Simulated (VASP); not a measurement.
Write the native input for VASP 6.6.1 that does the following.

| Item | Value |
| --- | --- |
| Task | single point |
| Functional | r2SCAN |
| Potentials or basis | VASP PAW PBE potentials, release 64 (Mg_sv, O) |
| Cutoff | 920 eV |
| k mesh | 12 × 12 × 12 |
| Occupations | gaussian, width 0.05 eV |
| Spin | no spin polarisation |
| Dipole correction | no |
| Further INCAR settings | ALGO = Normal; EDIFF = 1e-06; NBANDS = 18 |

The system is MgO2.

```
Mg O
1.0
     1.62883    0.94041    3.54639
    -1.62883    0.94041    3.54639
     0.00000   -1.88081    3.54639
Mg O
1 2
Direct
  0.00000 0.00000 0.00000
  0.42879 0.42879 0.42879
  0.57121 0.57121 0.57121
```

This cell differs from its parent crystal: strain +0.015 along x and y, +0.015 along z.

One way to write it, as run:

POSCAR

```
MgO2
1.0
    1.6288324313      0.9404068427      3.5463885580
   -1.6288324313      0.9404068427      3.5463885580
    0.0000000000     -1.8808136853      3.5463885580
Mg O
1 2
Direct
    0.0000000000      0.0000000000      0.0000000000
    0.4287860000      0.4287860000      0.4287860000
    0.5712140000      0.5712140000      0.5712140000
```

INCAR.step1

```
PREC     = Accurate       # precision mode
ENCUT    = 920            # plane-wave cutoff, eV
ISMEAR   = 0              # smearing method
SIGMA    = 0.05           # smearing width, eV
LREAL    = F              # projectors in reciprocal space
LASPH    = T              # aspherical terms in the spheres
NELM     = 120            # most SCF steps
NBANDS   = 18             # bands
GGA      = PE             # functional
ALGO     = Normal         # electronic algorithm
EDIFF    = 1E-5           # SCF threshold, eV
LWAVE    = T              # write WAVECAR
LCHARG   = F              # write CHGCAR
GGA_COMPAT= F
```

INCAR.step2

```
PREC     = Accurate       # precision mode
ENCUT    = 920            # plane-wave cutoff, eV
EDIFF    = 1E-6           # SCF threshold, eV
ISMEAR   = 0              # smearing method
SIGMA    = 0.05           # smearing width, eV
LREAL    = F              # projectors in reciprocal space
LASPH    = T              # aspherical terms in the spheres
NELM     = 120            # most SCF steps
ALGO     = Normal         # electronic algorithm
ISIF     = 2              # what is computed and relaxed
LWAVE    = F              # write WAVECAR
LCHARG   = F              # write CHGCAR
METAGGA  = R2SCAN         # meta-GGA
LMIXTAU  = T            
NBANDS   = 18             # bands
ISTART   = 1            
GGA_COMPAT= F
```

KPOINTS

```
Automatic mesh
0
Gamma
  12 12 12
```

Potentials or basis: VASP PAW PBE potentials, release 64 (Mg_sv, O).

The run is started by

```sh
$ cat potpaw_PBE.64/Mg_sv/POTCAR potpaw_PBE.64/O/POTCAR > POTCAR
$ cp INCAR.step1 INCAR
$ mpirun -np 1 vasp_std > vasp.out
$ cp INCAR.step2 INCAR
$ mpirun -np 1 vasp_std > vasp.out
```

Results of the run:

The pressure is -9.8 GPa. The largest force is 0.246 eV/Å and the band gap on the k mesh is 2.66 eV.

Caveat: the cell differs from its parent crystal (strain +0.015 along x and y, +0.015 along z); the cell stands under tension; the PAW data sets were made with another functional, which shifts forces and pressure a little.

Wall time 7.9 min on 1 thread of Intel(R) Xeon(R) 6975P-C (Granite Rapids) (shared host), peak memory 0.41 GiB.
